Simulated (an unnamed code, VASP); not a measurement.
Two plane-wave programs on SnGeTe2

```
Ge Sn Te
1.0
     2.20256    1.27165    7.21870
    -2.20256    1.27165    7.21870
     0.00000   -2.54330    7.21870
Ge Sn Te
1 1 2
Cartesian
  2.2026 1.2716 7.2187
  0.0000 0.0000 10.8281
  0.0000 0.0000 5.5395
  0.0000 0.0000 16.1166
```

Alike in both runs: task single point; functional r2SCAN; k mesh 6 × 6 × 6; no spin polarisation.

```csv
,VASP,unnamed code
version,VASP 6.6.1,unnamed code
potentials or method,"VASP PAW PBE potentials, release 64 (Ge_d, Sn_d, Te)","plane waves, PAW"
plane-wave cutoff (eV),520,500
occupations,"gaussian, width 0.01 eV",fixed
valence electrons in the cell,40,60
```

The unnamed code gave:

```
gap on the k mesh at the Fermi level (eV) : 0.36
pressure (GPa)                            : -1.3
```

**Question.** Which values does VASP return?

**Answer.** gap on the k mesh at the Fermi level (eV): 0.36; pressure (GPa): -1.4.

VASP's potentials were made for PBE, not for r2SCAN. VASP's potentials hold 40 valence electrons a cell and the unnamed code's 60, so a difference there can come from the potentials and not from the codes.

Spin-orbit coupling is off throughout.

Time and hardware:

|  | VASP | unnamed code |
| --- | --- | --- |
| wall time | not given | 9.9 s |
| run on | 1 core | 2 threads |
| processor | Intel Xeon 6975P-C (Granite Rapids) | Arm Neoverse V1 |
| launch command | `mpirun -np 1 vasp_std > vasp.out` | `dft run input.yaml --threads 2 --pin off --max-ram 2764MiB --backend cpu --events-out ev --progress --plain --runs-dir out` |

Each run was timed once on a shared host, so it is rough. A time includes anything else that the run computed. The unnamed code was a development build.
